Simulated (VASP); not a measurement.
# CdSe (P6_3mc) in VASP: further runs

Runs on CdSe. Level: PBE. Tasks: single point.

All numbers are computed with VASP 6.6.1; they aren't measurements. Logs are shortened: lines on timing, memory, paths and dates and some standing lists are left out, and cuts for length are marked.

## 1. The cell of the first run

The structure is hexagonal, space group P6_3mc (No. 186). Conventional cell: a = 4.182 Å, b = 4.182 Å, c = 6.828 Å, α = 90.00°, β = 90.00°, γ = 120.00°. Cd (site symmetry 3m) has 4 Se at 2.54 to 2.63 Å within 3.4 Å. Se (site symmetry 3m) has 4 Cd at 2.54 to 2.63 Å within 3.4 Å.

## 2. Single point, PBE

The input, INCAR:

```
SYSTEM = CdSe
PREC = Accurate ; ENCUT = 500
EDIFF = 1E-6 ; ISMEAR = 0
SIGMA = 0.01 ; LREAL = .FALSE.
LASPH = .TRUE. ; NELM = 120
ALGO = Normal ; ISIF = 2
LWAVE = .FALSE. ; LCHARG = .TRUE.
GGA = PE ; LELF = .TRUE.
LVHAR = .TRUE. ; NBANDS = 26
GGA_COMPAT = .FALSE.
```

The input, KPOINTS:

```
regular mesh
0
G
  5 5 3
  0 0 0
```

The input, POSCAR:

```
CdSe
1.0
    4.1821319527      0.0000000000      0.0000000000
   -2.0910659764      3.6218325167      0.0000000000
    0.0000000000      0.0000000000      6.8275735601
Cd Se
2 2
Direct
    0.3333333333      0.6666666667      0.0000000000
    0.6666666667      0.3333333333      0.5000000000
    0.3333333333      0.6666666667      0.3850000000
    0.6666666667      0.3333333333      0.8850000000
```

Potentials or basis: VASP PAW PBE potentials, release 64 (Cd, Se).

Started as:

```sh
cat potpaw_PBE.64/Cd/POTCAR potpaw_PBE.64/Se/POTCAR > POTCAR
mpirun -np 1 vasp_std > vasp.out
```

OUTCAR:

```text
SYSTEM = CdSe
   PREC = Accurate
   ENCUT = 500
   EDIFF = 1E-6
   ISMEAR = 0
   LREAL = .FALSE.
   LASPH = .TRUE.
   NELM = 120
   ISIF = 2
   GGA = PE

 ion  position               nearest neighbor table
   1  0.333  0.667  0.000-   4 2.54   4 2.54   4 2.54   3 2.63
   2  0.667  0.333  0.500-   3 2.54   3 2.54   3 2.54   4 2.63
   3  0.333  0.667  0.385-   2 2.54   2 2.54   2 2.54   1 2.63
   4  0.667  0.333  0.885-   1 2.54   1 2.54   1 2.54   2 2.63

  LATTYP: Found a hexagonal cell.
 ALAT       =     4.1821319527
 C/A-ratio  =     1.6325581396

  Lattice vectors:

 A1 = (   4.1821319527,   0.0000000000,   0.0000000000)
 A2 = (  -2.0910659764,   3.6218325167,   0.0000000000)
 A3 = (   0.0000000000,   0.0000000000,   6.8275735601)

Analysis of symmetry for initial positions (statically):
=====================================================================
 Subroutine PRICEL returns:
 Original cell was already a primitive cell.

 Routine SETGRP: Setting up the symmetry group for a
 hexagonal supercell.

 Subroutine GETGRP returns: Found 12 space group operations
 (whereof  6 operations were pure point group operations)
 out of a pool of 24 trial point group operations.

The static configuration has the point symmetry C_3v.
 The point group associated with its full space group is C_6v.

Analysis of symmetry for dynamics (positions and initial velocities):
=====================================================================
 Subroutine PRICEL returns:
 Original cell was already a primitive cell.

 Routine SETGRP: Setting up the symmetry group for a
 hexagonal supercell.

 Subroutine GETGRP returns: Found 12 space group operations
 (whereof  6 operations were pure point group operations)
 out of a pool of 24 trial point group operations.

The dynamic configuration has the point symmetry C_3v.
 The point group associated with its full space group is C_6v.

 Subroutine INISYM returns: Found 12 space group operations
 (whereof  6 operations are pure point group operations),
 and found     1 'primitive' translations

----------------------------------------------------------------------------------------

                                     Primitive cell

  volume of cell :     103.4171

  direct lattice vectors                    reciprocal lattice vectors
     4.182131953  0.000000000  0.000000000     0.239112494  0.138051662  0.000000000
    -2.091065976  3.621832517  0.000000000     0.000000000  0.276103325  0.000000000
     0.000000000  0.000000000  6.827573560     0.000000000  0.000000000  0.146464918

  length of vectors
[... 74 lines left out ...]
   NSW    =      0    number of steps for IOM
   IBRION =     -1    ionic relax: 0-MD 1-quasi-New 2-CG
   NFREE  =      0    steps in history (QN), initial steepest desc. (CG)
   ISIF   =      2    stress and relaxation
   ISYM   =      2    0-nonsym 1-usesym 2-fastsym
   POTIM  = 0.5000    time-step for ionic-motion
   TEBEG  =    0.0;   TEEND  =   0.0 temperature during run
   PSTRESS=    0.0 pullay stress
   NELECT =      36.0000    total number of electrons
   NUPDOWN=      -1.0000    fix difference up-down
   EMIN   =  10.00;   EMAX   =-10.00  energy-range for DOS
   EFERMI =   0.00;   METHOD = LEGACY
   ISMEAR =     0;   SIGMA  =   0.01  broadening in eV -4-tet -1-fermi 0-gaus
   EFERMI_NEDOS =   21; number of points for ismear=-14 and -15
   IALGO  =     38    algorithm
   IMIX   =      4    mixing-type and parameters
     AMIX     =   0.40;   BMIX     =  1.00
     AMIX_MAG =   1.60;   BMIX_MAG =  1.00
  volume/ion in A,a.u.               =      25.85       174.47
  Fermi-wavevector in a.u.,A,eV,Ry     =   1.151626  2.176258 18.044627  1.326243
  Thomas-Fermi vector in A             =   2.288283
   LORBIT       =      0    0 simple, 1 ext, 2 COOP (PROOUT), +10 PAW based schemes
   GGA     = PE    functional components
   LHFCALC =     F    Hartree Fock is set to
   AEXX    =    0.0000 exact exchange contribution
   IVDW    =     0    specifies the selected vdW correction
   LEPSILON=     F    determine dielectric tensor
   LRPA    =     F    only Hartree local field effects (RPA)
 non-spin polarized calculation
 Gauss-broadening in eV      SIGMA  =   0.01
  energy-cutoff  :      500.00
  volume of cell :      103.42
 maximum number of plane-waves:      2659
   NGX = 15   NGY = 15   NGZ = 25

 number of electron      35.9999969 magnetization

 Free energy of the ion-electron system (eV)
  ---------------------------------------------------
  ext. energy  EPLUGINS =         0.00000000
  ---------------------------------------------------
  free energy    TOTEN  =       -10.54407903 eV

  energy without entropy =      -10.54407903  energy(sigma->0) =      -10.54407903

 E-fermi :   1.7122     XC(G=0):  -9.2655

 val. band max:        1.6523471572   @ k =   0.0000   0.0000   0.0000
 cond. band min:       2.5315925931   @ k =   0.0000   0.0000   0.0000
 fundamental gap:      0.8792454359
 Fermi energy:         1.7122081580

 k-point     1 :       0.0000    0.0000    0.0000
  band No.  band energies     occupation
      1     -11.4591      2.00000
      2     -11.0154      2.00000
      3      -6.6220      2.00000
      4      -6.6220      2.00000
      5      -6.5534      2.00000
      6      -6.5534      2.00000
[... 279 lines left out ...]
     25      10.1079      0.00000
     26      10.5092      0.00000

------------------------ aborting loop because EDIFF is reached ----------------------------------------

  FORCE on cell =-STRESS in cart. coord.  units (eV):
  Direction    XX          YY          ZZ          XY          YZ          ZX
  --------------------------------------------------------------------------------------
  -------------------------------------------------------------------------------------
  Total        6.7649047      6.7649047      4.5494893     -0.0000000      0.0000000      0.0000000
  in kB      104.8044648    104.8044650     70.4824110     -0.0000000      0.0000000      0.0000000
  external PRESSURE =      93.3637802 kB  Pullay stress =       0.0000000 kB

 VOLUME and BASIS-vectors are now :
 -----------------------------------------------------------------------------
  energy-cutoff  :      500.00
  volume of cell :      103.42
      direct lattice vectors                 reciprocal lattice vectors
     4.182131953  0.000000000  0.000000000     0.239112494  0.138051662  0.000000000
    -2.091065976  3.621832517  0.000000000     0.000000000  0.276103325  0.000000000
     0.000000000  0.000000000  6.827573560     0.000000000  0.000000000  0.146464918

 POSITION                                       TOTAL-FORCE (eV/Angst)
 -----------------------------------------------------------------------------------
     -0.00000      2.41456      0.00000        -0.000000      0.000000      0.392808
      2.09107      1.20728      3.41379         0.000000      0.000000      0.392808
     -0.00000      2.41456      2.62862         0.000000      0.000000     -0.392808
      2.09107      1.20728      6.04240        -0.000000      0.000000     -0.392808
 -----------------------------------------------------------------------------------
    total drift:                               -0.000000     -0.000000     -0.000290

  FREE ENERGIE OF THE ION-ELECTRON SYSTEM (eV)
  ---------------------------------------------------
  free  energy   TOTEN  =       -10.5440790345 eV

  energy  without entropy=      -10.5440790345  energy(sigma->0) =      -10.54407903
```

It took 28 s on 1 thread of Intel Xeon 8481C, shared host; peak memory 0.2 GiB.

What came out:

```
Free energy            : -10.5441 eV
Pressure               : 9.3 GPa
Largest force          : 0.393 eV/Å
Band gap on the k mesh : 0.88 eV
```

Forces on the atoms (eV/Å):
```
Cd   0.000  0.000  0.393
Cd   0.000  0.000  0.393
Se   0.000  0.000 -0.393
Se   0.000  0.000 -0.393
```

Stress tensor (GPa, compression positive):
```
10.48  0.00  0.00
 0.00 10.48  0.00
 0.00  0.00  7.05
```

Levels at points of the mesh, in eV from the valence-band top:
```tsv
k point	band 15	band 16	band 17	band 18	band 19	band 20	band 21	band 22
(0.00, 0.00, 0.00)	-0.84	-0.04	0.00	0.00	0.88	2.20	5.85	5.85
```

Caveat: the cell stands under pressure.

## 3. Single point, PBE

This run uses another cell than the first one, of 28.10 Å³/atom.

The input, INCAR:

```
SYSTEM = CdSe
  PREC = Accurate
  ENCUT = 500
  EDIFF = 1E-6
  ISMEAR = 0
  SIGMA = 0.01
  LREAL = .False.
  LASPH = .True.
  NELM = 120
  ALGO = Normal
  ISIF = 2
  LWAVE = .False.
  LCHARG = .False.
  GGA = PE
  NBANDS = 26
  GGA_COMPAT = .False.
```

The input, KPOINTS:

```
Automatic mesh
0
Gamma
  5 5 3
  0 0 0
```

The input, POSCAR:

```
CdSe
1.0
    4.3000000000      0.0000000000      0.0000000000
   -2.1500000000      3.7239092400      0.0000000000
    0.0000000000      0.0000000000      7.0200000000
Cd Se
2 2
Direct
    0.3333333333      0.6666666667      0.0000000000
    0.6666666667      0.3333333333      0.5000000000
    0.3333333333      0.6666666667      0.3850000000
    0.6666666667      0.3333333333      0.8850000000
```

Potentials or basis: VASP PAW PBE potentials, release 64 (Cd, Se).

Started as:

```sh
cat potpaw_PBE.64/Cd/POTCAR potpaw_PBE.64/Se/POTCAR > POTCAR
mpirun -np 1 vasp_std > vasp.out
```

It took 47 s on 1 thread of Intel Xeon (Emerald Rapids), shared host; peak memory 0.23 GiB.

Results (log left out):

```yaml
Free_energy: -10.8890 eV
Pressure: 3.4 GPa
Largest_force: 0.295 eV/Å
Band_gap_on_the_k_mesh: 0.70 eV
```

Forces in eV/Å, atoms in the order of the input:
```
Cd   0.000  0.000  0.295
Cd   0.000  0.000  0.295
Se   0.000  0.000 -0.295
Se   0.000  0.000 -0.295
```

Stress tensor (GPa, compression positive):
```
4.08 0.00 0.00
0.00 4.08 0.00
0.00 0.00 1.91
```

Levels at points of the mesh, in eV from the valence-band top:
```tsv
k point	band 16	band 17	band 18	band 19	band 20	band 21
(0.00, 0.00, 0.00)	-0.01	0.00	0.00	0.70	2.11	5.87
```

Caveat: the cell stands under pressure; semilocal functionals underestimate gaps, and a narrow one can read as zero. PBE gaps usually lie below the measured ones, often by a third to a half.
